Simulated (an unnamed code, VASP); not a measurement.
Two plane-wave programs on AlN

```
N Al
1.0
     3.21843    0.00000    0.00000
    -1.60921    2.78724    0.00000
     0.00000    0.00000   33.22695
N Al
4 4
Direct
  0.14812 0.85188 0.58299
  0.81477 0.18523 0.64915
  0.14809 0.85191 0.71374
  0.81476 0.18524 0.77991
  0.81481 0.18519 0.58585
  0.14810 0.85190 0.64857
  0.81476 0.18524 0.71432
  0.14809 0.85191 0.77703
```

Alike in both runs: task single point; functional PBE; k mesh 9 × 9 × 1; occupations gaussian, width 0.05 eV; no spin polarisation.

```csv
,VASP,unnamed code
version,VASP 6.6.1,unnamed code
potentials or method,"VASP PAW PBE potentials, release 64 (N, Al)","scalar-relativistic, plane waves, PAW"
plane-wave cutoff (eV),520,420
valence electrons in the cell,32,32
```

The unnamed code gave:

* gap on the k mesh at the Fermi level (eV): 3.51
* least direct gap on the mesh (eV): 3.75
* rms of the force components (eV/Å): 0.002

What did VASP give for the same quantities?

gap on the k mesh at the Fermi level (eV): 3.51; least direct gap on the mesh (eV): 3.76; rms of the force components (eV/Å): 0.003.

The unnamed code's warnings: xc potential rough in thin density.

Time and hardware:

|  | VASP | unnamed code |
| --- | --- | --- |
| wall time | not given | 3.6 s |
| run on | 1 core | 4 threads |
| processor | AMD EPYC 9R45 (Zen 5) | AMD EPYC 9R14 (Zen 4) |
| launch command | `mpirun -np 1 vasp_std > vasp.out` | `dft run input.yaml --threads 4 --pin off --max-ram 10240MiB --backend cpu --events-out ev --progress --plain --runs-dir out` |

Each run was timed once on a host shared with other jobs, which can slow it. A time includes anything else that the run computed. The unnamed code was a development build. These times show the scale of the cost.
